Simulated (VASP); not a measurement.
HfB:

```xyz
2
Lattice="0.0000 2.3100 2.3100 2.3100 0.0000 2.3100 2.3100 2.3100 0.0000" Properties=species:S:1:pos:R:3 pbc="T T T"
Hf    2.3100    2.3100    2.3100
B     0.0000    0.0000    0.0000
```

Program: VASP 6.6.1. Alike in all runs: no spin polarisation; cell as given; k mesh 15 × 15 × 15; smearing fermi-dirac 0.05 eV.

Problem. Order these runs on this cell by their pressure, lowest first.
A. level PBEsol; potentials or basis VASP PAW PBE potentials, release 64 (Hf_pv, B); cutoff (eV) 500
B. level r2SCAN; potentials or basis VASP PAW PBE potentials, release 64 (Hf_pv, B); cutoff (eV) 460
C. level LDA; potentials or basis VASP PAW LDA potentials, release 64 (Hf_pv, B); cutoff (eV) 500

Solution. C (20.0 GPa), A (24.6 GPa), B (29.7 GPa).

Caveats: the cell stands under pressure; an odd number of electrons without spin polarisation forces a metal; a magnetic or distorted state may lie lower; the PAW data sets were made with another functional, which shifts forces and pressure a little (at least some runs).

Time and hardware: 3 timed runs behind this (inputs of 2 atoms) took 14 s to 1.8 min of wall time each, on one MPI rank of AMD EPYC (Zen 3) or Intel Xeon 8481C. Of these: LDA single point, 14 s; PBEsol single point, 31 s. This isn't a like-for-like benchmark. The hosts were shared, so the times are rough.
